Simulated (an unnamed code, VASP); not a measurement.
**One calculation of GaN, two programs**

```
Ga N
1.0
     2.27424   -2.27424    0.00000
     2.27424    0.00000   -2.27424
     7.58095    3.03224    3.03224
Ga N
3 3
Direct
  0.47217 0.47217 0.79170
  0.02774 0.02774 0.45837
  0.58331 0.58331 0.12503
  0.08328 0.08328 0.87503
  0.63885 0.63885 0.54170
  0.19442 0.19442 0.20837
```

Alike in both runs: task single point; functional PBE; k mesh 10 × 10 × 4; occupations gaussian, width 0.05 eV; no spin polarisation.

|  | VASP | unnamed code |
| --- | --- | --- |
| version | VASP 6.6.1 | unnamed code |
| potentials or method | VASP PAW PBE potentials, release 64 (Ga_d, N), cutoff 520 eV | scalar-relativistic, plane waves, PAW |
| valence electrons in the cell | 54 | 54 |

|  | VASP | unnamed code | unnamed code less VASP |
| --- | --- | --- | --- |
| gap on the k mesh at the Fermi level (eV) | 0.93 | 0.93 | -0.004 |
| least direct gap on the mesh (eV) | 0.93 | 0.93 | -0.004 |
| pressure (GPa) | -2.6 | -2.7 | -0.02 |
| traceless stress, the component that is largest in VASP (GPa) | 1.82 | 1.87 | +0.042 |
| rms of the force components (eV/Å) | 0.209 | 0.209 | +0.0001 |

Atom by atom the forces differ by 0.003 eV/Å (rms over components). The functional is the same, so the differences come from potentials, cutoffs and numerics.

How long it took:

|  | VASP | unnamed code |
| --- | --- | --- |
| wall time | not given | 9.9 s |
| run on | 1 core | 2 threads |
| processor | Intel Xeon 8259CL | Arm Neoverse V2 |
| launch command | `mpirun -np 1 vasp_std > vasp.out` | `dft run input.yaml --threads 2 --pin off --max-ram 5120MiB --backend cpu --events-out ev --progress --plain --runs-dir out` |

Each time is that of a single run on a shared host, so it is rough. A run may also have computed things that aren't shown. The unnamed code was a development build. These times show the scale of the cost.
